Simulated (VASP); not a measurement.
Write the native input for VASP 6.6.1 that does the following.

* Task: relaxation of the atoms
* Functional: HSE06
* Potentials or basis: VASP PAW PBE potentials, release 64 (H)
* Cutoff: 520 eV
* k mesh: 1 × 1 × 1
* Occupations: gaussian, width 0.01 eV
* Spin: no spin polarisation
* Dipole correction: no
* Grid for exact exchange (PRECFOCK): Normal
* Further INCAR settings: ALGO = Normal; EDIFF = 1e-06; IBRION = 2; EDIFFG = -0.01; NSW = 80
* Share of exact exchange: 0.25
* Screening parameter: 0.2079 1/Å

The system is H2, in a box.

```
H
1.0
    12.00000    0.00000    0.00000
     0.00000   12.50000    0.00000
     0.00000    0.00000   13.00000
H
2
Cartesian
  5.4000 5.8750 6.1247
  5.4000 5.8750 6.8753
```

One way to write it, as run:

POSCAR

```
H
1.0
   12.0000000000      0.0000000000      0.0000000000
    0.0000000000     12.5000000000      0.0000000000
    0.0000000000      0.0000000000     13.0000000000
H
2
Direct
    0.4500000000      0.4700000000      0.4711284794
    0.4500000000      0.4700000000      0.5288715206
```

INCAR.step1

```
SYSTEM = H
PREC = Accurate ; ENCUT = 520
EDIFF = 1E-5 ; ISMEAR = 0
SIGMA = 0.01 ; LREAL = .FALSE.
LASPH = .TRUE. ; NELM = 100
ALGO = Normal ; LWAVE = .TRUE.
LCHARG = .FALSE. ; GGA = PE
NBANDS = 8
```

INCAR.step2

```
SYSTEM = H
PREC = Accurate ; ENCUT = 520
EDIFF = 1E-6 ; ISMEAR = 0
SIGMA = 0.01 ; LREAL = .FALSE.
LASPH = .TRUE. ; NELM = 100
ALGO = Normal ; ISIF = 2
LWAVE = .FALSE. ; LCHARG = .FALSE.
GGA = PE ; LHFCALC = .TRUE.
HFSCREEN = 0.2079 ; PRECFOCK = Normal
IBRION = 2 ; NSW = 80
EDIFFG = -0.01 ; ISTART = 1
```

KPOINTS

```
Automatic mesh
0
G
  1 1 1
  0 0 0
```

Potentials or basis: VASP PAW PBE potentials, release 64 (H).

The run is started by

```bash
$ cat potpaw_PBE.64/H/POTCAR > POTCAR
$ cp INCAR.step1 INCAR
$ mpirun -np 1 vasp_gam > vasp.out
$ cp INCAR.step2 INCAR
$ mpirun -np 1 vasp_gam > vasp.out
```

Results of the run:

- Energy gained by relaxing: 0.3 meV/atom
- Ionic steps: 3
- Gap between the frontier levels: 11.43 eV

Wall time 3.1 min on 1 thread of Intel(R) Xeon(R) 6975P-C (Granite Rapids) (shared host), peak memory 1.5 GiB.
